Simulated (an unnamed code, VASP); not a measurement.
AlOs in VASP and in the unnamed code

```xyz
2
Lattice="2.9979 0.0000 0.0000 0.0000 2.9979 0.0000 0.0000 0.0000 2.9979" Properties=species:S:1:pos:R:3 pbc="T T T"
Al    0.0749    0.0749    0.0749
Os    1.4240    1.4240    1.4240
```

Alike in both runs: task single point; functional LDA; k mesh 10 × 10 × 10; occupations fermi-dirac, width 0.05 eV; no spin polarisation.

```csv
,VASP,unnamed code
version,VASP 6.6.1,unnamed code
potentials or method,"VASP PAW LDA potentials, release 64 (Al, Os), cutoff 520 eV","all-electron LAPW, scalar-relativistic"
```

|  | VASP | unnamed code | unnamed code less VASP |
| --- | --- | --- | --- |
| gap on the k mesh at the Fermi level (eV) | none | none | - |
| pressure (GPa) | 0.9 | 0.0 | -0.88 |
| traceless stress, the component that is largest in VASP (GPa) | 4.55 | 4.56 | +0.015 |
| rms of the force components (eV/Å) | 1.497 | 1.484 | -0.0126 |

LDA's correlation is that of Perdew and Zunger in VASP and of Perdew and Wang (1992) in the unnamed code. Atom by atom the forces differ by 0.013 eV/Å (rms over components). A gap of «none» marks a metal or a gap that the smearing closes. The unnamed code ran all-electron here, and VASP with PAW potentials.

Neither program's run includes spin-orbit coupling.

Cost of the runs:

|  | VASP | unnamed code |
| --- | --- | --- |
| wall time | not given | 105 s |
| run on | 1 core | 1 thread |
| processor | Intel Xeon 6975P-C (Granite Rapids) | Arm Neoverse V1 |
| launch command | `mpirun -np 1 vasp_std > vasp.out` | `dft run input.yaml --threads 1 --pin off --max-ram 2048MiB --backend cpu --events-out ev --progress --plain --runs-dir out` |

Each time is that of a single run on a shared host, so it is rough. A time includes anything else that the run computed. The unnamed code was a development build.
